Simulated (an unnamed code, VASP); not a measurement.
**TiMoSe4: VASP beside the unnamed code**

```
Ti Mo Se
1.0
     0.00000    3.92992    3.92992
     3.92992    0.00000    3.92992
     3.92992    3.92992    0.00000
Ti Mo Se
1 1 4
Direct
  0.00000 0.00000 0.00000
  0.75000 0.75000 0.75000
  0.37520 0.37520 0.37520
  0.37520 0.87439 0.37520
  0.87439 0.37520 0.37520
  0.37520 0.37520 0.87439
```

Change from the starting cell: species swapped into the LaYAl4 type (F-43m, No. 216).

Alike in both runs: functional PBE; k mesh 8 × 8 × 8; occupations gaussian, width 0.1 eV; collinear spin.

The unnamed code relaxed the structure, and its values are those at the end. VASP's run is a single point on that final structure, the one shown.

```csv
,VASP,unnamed code
version,VASP 6.6.1,unnamed code
potentials or method,"VASP PAW PBE potentials, release 64 (Ti_sv, Mo_sv, Se)","scalar-relativistic, plane waves, PAW"
plane-wave cutoff (eV),500,420
valence electrons in the cell,50,90
```

The unnamed code gave:

* gap on the k mesh at the Fermi level (eV): none
* pressure (GPa): 0.0
* net moment per atom (μB): 0.22
* size of the moment on the site where the two differ most (μB): 1.34

Question: What did VASP give for the same quantities?

Answer: gap on the k mesh at the Fermi level (eV): none; pressure (GPa): 0.1; net moment per atom (μB): 0.22; size of the moment on the site where the two differ most (μB): 1.22.

Site moments also hang on the region over which each program counts them. A gap of «none» marks a metal or a gap that the smearing closes. With one functional, cell and mesh, what is left measures potentials, basis and numerics. VASP's potentials hold 50 valence electrons a cell and the unnamed code's 90, so a difference there can come from the potentials and not from the codes.

Time and hardware:

- unnamed code: 273 s of wall time on 1 thread of an Intel Xeon Platinum 8259CL (Skylake/Cascade Lake), started by `dft run input.yaml --threads 1 --pin off --max-ram 2560MiB --backend cpu --events-out ev --progress --plain --runs-dir out`.

Each time is that of a single run on a host shared with other jobs, which can slow it. The unnamed code's time covers its whole relaxation, of 4 steps. The unnamed code was a development build. These times show the scale of the cost.
